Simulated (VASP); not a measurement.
Wanted: the native input for a VASP 6.6.1 run.

- Task: single point
- Functional: LDA
- Potentials or basis: VASP PAW LDA potentials, release 64 (Zn, Se)
- Cutoff: 500 eV
- k mesh: 4 × 4 × 4
- Occupations: gaussian, width 0.01 eV
- Spin: no spin polarisation
- Dipole correction: no
- Further INCAR settings: ALGO = Normal; EDIFF = 1e-06; NBANDS = 16

The structure of ZnSe lies in POSCAR:

```
ZnSe
1.0
    0.0000000000      2.8324246788      2.8324246788
    2.8324246788      0.0000000000      2.8324246788
    2.8324246788      2.8324246788      0.0000000000
Zn Se
1 1
Direct
    0.0000000000      0.0000000000      0.0000000000
    0.2500000000      0.2500000000      0.2500000000
```

The input as run:

INCAR

```
PREC = Accurate
ENCUT = 500
EDIFF = 1E-6
ISMEAR = 0
SIGMA = 0.01
LREAL = F
LASPH = T
NELM = 120
ALGO = Normal
ISIF = 2
LWAVE = F
LCHARG = F
NBANDS = 16
GGA_COMPAT = F
```

KPOINTS

```
regular mesh
0
Gamma
  4 4 4
```

Potentials or basis: VASP PAW LDA potentials, release 64 (Zn, Se).

Run with:

```sh
$ cat potpaw_LDA.64/Zn/POTCAR potpaw_LDA.64/Se/POTCAR > POTCAR
$ mpirun -np 1 vasp_std > vasp.out
```

It gave:

```yaml
Pressure: -2.7 GPa
Band_gap_on_the_k_mesh: 1.05 eV
```

Caveat: the k points lie up to 0.48 Å⁻¹ apart.

Wall time 6.8 s on 1 thread of Intel(R) Xeon(R) Platinum 8259CL CPU @ 2.50GHz (Skylake/Cascade Lake), on a shared host, peak memory 0.14 GiB.
